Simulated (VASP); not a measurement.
Wanted: the native input for a VASP 6.6.1 run.

```yaml
Task: single point
Functional: r2SCAN
Potentials_or_basis: VASP PAW PBE potentials, release 64 (Al, Ru_pv)
Cutoff: 520 eV
k_mesh: 4 × 4 × 4
Occupations: gaussian, width 0.01 eV
Spin: no spin polarisation
Dipole_correction: no
Further_INCAR_settings: ALGO = Normal; EDIFF = 1e-06; NBANDS = 29
```

The system is Al2Ru.

```xyz
6
Lattice="0.0529 3.9973 4.2902 2.4116 0.0229 4.2977 2.3629 3.9769 0.0469" Properties=species:S:1:pos:R:3 pbc="T T T"
Al    1.2351    0.7077    2.2165
Al    1.0491    3.2640    2.2068
Al    2.3461    1.3914    4.3323
Al    2.5607    6.6658    4.1102
Ru    3.6453    6.0152    6.4196
Ru    2.3040    3.9706    4.2330
```

These files were run (other wordings do the same):

POSCAR

```
Al2Ru
1.0
    0.0529171655      3.9973273993      4.2901603360
    2.4116476635      0.0228694021      4.2977297097
    2.3629294666      3.9769337790      0.0468751789
Al Ru
4 2
Direct
    0.0890265550      0.4259200438      0.0860103818
    0.4478321140      0.0624033042      0.3702542786
    0.1895570851      0.8171346838      0.1546400665
    0.7781889778      0.1697987011      0.8929503318
    0.7401826596      0.7465081934      0.7642399612
    0.5098601743      0.4707150283      0.4832243085
```

INCAR.step1

```
  PREC = Accurate
  ENCUT = 520
  ISMEAR = 0
  SIGMA = 0.01
  LREAL = False
  LASPH = True
  NELM = 60
  NBANDS = 29
  GGA = PE
  ALGO = Normal
  EDIFF = 1E-4
  LWAVE = True
  LCHARG = False
```

INCAR.step2

```
  PREC = Accurate
  ENCUT = 520
  EDIFF = 1E-6
  ISMEAR = 0
  SIGMA = 0.01
  LREAL = False
  LASPH = True
  NELM = 60
  ALGO = Normal
  ISIF = 2
  LWAVE = False
  LCHARG = False
  METAGGA = R2SCAN
  LMIXTAU = True
  NBANDS = 29
  ISTART = 1
```

KPOINTS

```
regular mesh
0
Gamma
  4 4 4
```

Potentials or basis: VASP PAW PBE potentials, release 64 (Al, Ru_pv).

Run with:

```sh
$ cat potpaw_PBE.64/Al/POTCAR potpaw_PBE.64/Ru_pv/POTCAR > POTCAR
$ cp INCAR.step1 INCAR
$ mpirun -np 1 vasp_std > vasp.out
$ cp INCAR.step2 INCAR
$ mpirun -np 1 vasp_std > vasp.out
```

Results of the run:

```yaml
Pressure: 11.7 GPa
Largest_force: 6.492 eV/Å
Band_gap_on_the_k_mesh: 0.15 eV, indirect (least direct gap 1.02 eV)
```

Caveat: the k points lie up to 0.43 Å⁻¹ apart; the PAW data sets were made with another functional, which shifts forces and pressure a little.

Run time: 5.5 min on 1 thread of Intel(R) Xeon(R) Platinum 8488C (Sapphire Rapids), with other jobs on the host, peak memory 0.29 GiB.
